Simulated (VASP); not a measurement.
Wanted: the native input for a VASP 6.6.1 run.

```yaml
Task: single point
Functional: PBE
Potentials_or_basis: VASP PAW PBE potentials, release 64 (Cd)
Cutoff: 520 eV
k_mesh: 10 × 10 × 3
Occupations: fermi-dirac, width 0.05 eV
Spin: no spin polarisation
Dipole_correction: no
Further_INCAR_settings: ALGO = Normal; EDIFF = 1e-07; NBANDS = 32
```

The structure of Cd lies in POSCAR:

```
Cd
1.0
    3.1537314237      0.0000000000      0.0000000000
   -1.5768657119      2.7312115296      0.0000000000
    0.0000000000      0.0000000000     10.6353131517
Cd
4
Direct
    0.6666666667      0.3333333333      0.7500000000
    0.0000000000      0.0000000000      0.5000000000
    0.3333333333      0.6666666667      0.2500000000
    0.0000000000      0.0000000000      0.0000000000
```

One way to write it, as run:

INCAR

```
  PREC = Accurate
  ENCUT = 520
  EDIFF = 1E-7
  ISMEAR = -1
  SIGMA = 0.05
  LREAL = F
  LASPH = T
  NELM = 80
  ALGO = Normal
  ISIF = 2
  LWAVE = F
  LCHARG = T
  GGA = PE
  LELF = T
  LVHAR = T
  NBANDS = 32
```

KPOINTS

```
Automatic mesh
0
Gamma
  10 10 3
```

Potentials or basis: VASP PAW PBE potentials, release 64 (Cd).

Launch:

```sh
$ cat potpaw_PBE.64/Cd/POTCAR > POTCAR
$ mpirun -np 1 vasp_std > vasp.out
```

It gave:

```yaml
Pressure: 0.1 GPa
Band_gap_on_the_k_mesh: zero (bands 24 and 25 overlap by 2.60 eV)
```

It took 100 s on 1 thread of Intel Xeon 8259CL (shared host), peak memory 0.22 GiB.
